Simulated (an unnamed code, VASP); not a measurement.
**AlB2P3 in VASP and in the unnamed code**

```
Al B P
1.0
     1.70768   -2.95779    0.00000
    -5.12305   -2.95779    0.00000
     0.00000    0.00000   -8.64960
Al B P
2 4 6
Direct
  0.50000 0.83333 0.32928
  0.00000 0.33333 0.32928
  0.50000 0.50000 0.98069
  0.00000 0.00000 0.98069
  0.00000 0.66667 0.68122
  0.50000 0.16667 0.68122
  0.50000 0.50000 0.75275
  0.00000 0.00000 0.75275
  0.00000 0.66667 0.45284
  0.50000 0.16667 0.45284
  0.50000 0.83333 0.05322
  0.00000 0.33333 0.05322
```

Alike in both runs: task single point; functional PBE; k mesh 6 × 4 × 4; occupations gaussian, width 0.2 eV; no spin polarisation.

|  | VASP | unnamed code |
| --- | --- | --- |
| version | VASP 6.6.1 | unnamed code |
| potentials or method | VASP PAW PBE potentials, release 64 (Al, B, P) | scalar-relativistic, plane waves, PAW |
| plane-wave cutoff (eV) | 520 | 420 |
| valence electrons in the cell | 48 | 48 |

```tsv
	VASP	unnamed code	unnamed code less VASP
gap on the k mesh at the Fermi level (eV)	0.22	0.23	+0.004
least direct gap on the mesh (eV)	0.22	0.23	+0.004
pressure (GPa)	-0.2	0.0	+0.15
traceless stress, the component that is largest in VASP (GPa)	-0.11	-0.11	0.000
rms of the force components (eV/Å)	0.011	0.012	+0.0018
```

Atom by atom the forces differ by 0.004 eV/Å (rms over components).

How long it took:

- unnamed code: 40 s of wall time on 1 thread of an Intel Xeon at 2.5 GHz (Skylake/Cascade Lake), started by `dft run input.yaml --threads 1 --pin off --max-ram 2560MiB --backend cpu --events-out ev --progress --plain --runs-dir out`.

Each time is that of a single run on a shared host, so it is rough. A time includes anything else that the run computed. The unnamed code was a development build.
